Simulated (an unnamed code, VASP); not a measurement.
# CdTeS4 in VASP and in the unnamed code

```xyz
6
Lattice="0.0000 3.9148 3.9148 3.9148 0.0000 3.9148 3.9148 3.9148 0.0000" Properties=species:S:1:pos:R:3 pbc="T T T"
Cd    1.9574    1.9574    1.9574
Te    0.0000    0.0000    0.0000
S     4.8213    4.8213    4.8213
S     4.8213    3.0084    3.0084
S     3.0084    3.0084    4.8213
S     3.0084    4.8213    3.0084
```

Change from the starting cell: species swapped into the MgCu4Sn type (F-43m, No. 216).

Alike in both runs: functional PBE; k mesh 8 × 8 × 8; occupations gaussian, width 0.1 eV; no spin polarisation.

The unnamed code relaxed the structure, and its values are those at the end. VASP's run is a single point on that final structure, the one shown.

|  | VASP | unnamed code |
| --- | --- | --- |
| version | VASP 6.6.1 | unnamed code |
| potentials or method | VASP PAW PBE potentials, release 64 (Cd, Te, S) | scalar-relativistic, plane waves, PAW |
| plane-wave cutoff (eV) | 520 | 420 |
| valence electrons in the cell | 42 | 60 |

|  | VASP | unnamed code | unnamed code less VASP |
| --- | --- | --- | --- |
| gap on the k mesh at the Fermi level (eV) | none | none | - |
| pressure (GPa) | 0.0 | 0.0 | +0.04 |
| rms of the force components (eV/Å) | 0.009 | 0.004 | -0.0052 |

A gap of «none» marks a metal or a gap that the smearing closes. VASP's potentials hold 42 valence electrons a cell and the unnamed code's 60, so a difference there can come from the potentials and not from the codes.

Neither program's run includes spin-orbit coupling.

Run times:

- unnamed code: 111 s of wall time on 1 thread of an Intel Xeon at 2.5 GHz (Skylake/Cascade Lake), started by `dft run input.yaml --threads 1 --pin off --max-ram 2560MiB --backend cpu --events-out ev --progress --plain --runs-dir out`.

Each run was timed once on a shared host, so it is rough. The unnamed code's time covers its whole relaxation, of 5 steps. The unnamed code was a development build. These times show the scale of the cost.
